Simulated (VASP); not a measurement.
Input of a VASP 6.6.1 run:

Contents of INCAR:

```
  ALGO = Normal
  EDIFF = 1E-7
  ENCUT = 520
  GGA = PE
  ISIF = 2
  ISMEAR = 0
  LASPH = T
  LCHARG = F
  LREAL = F
  LWAVE = F
  NBANDS = 34
  NELM = 100
  PREC = Accurate
  SIGMA = 0.1
```

File KPOINTS:

```
k-points
0
Gamma
  8 8 6
```

File POSCAR:

```
Sc2GaSbAs2
1.0
    4.4364919826      0.0000000000      0.0000000000
    0.0000000000      4.4364919826      0.0000000000
    0.0000000000      0.0000000000      8.1166071472
Sc Ga Sb As
2 1 1 2
Direct
    0.0000000000      0.5000000000      0.0000000000
    0.5000000000      0.0000000000      0.0000000000
    0.0000000000      0.0000000000      0.5000000000
    0.5000000000      0.5000000000      0.5000000000
    0.0000000000      0.0000000000      0.1928129249
    0.0000000000      0.0000000000      0.8071870751
```

Potentials or basis: VASP PAW PBE potentials, release 64 (Sc_sv, Ga_d, Sb, As).

Launch:

```console
$ cat potpaw_PBE.64/Sc_sv/POTCAR potpaw_PBE.64/Ga_d/POTCAR potpaw_PBE.64/Sb/POTCAR potpaw_PBE.64/As/POTCAR > POTCAR
$ mpirun -np 1 vasp_std > vasp.out
```

(1) Predict the pressure.

(2) What does it give for the largest force?

## Answers

(1) 0.1 GPa.

(2) 0.028 eV/Å.

Timing: the PBE single point behind this (6 atoms in its input) took 12 min on one MPI rank of Intel Xeon 8259CL. The host was shared with other jobs, which can slow a run.
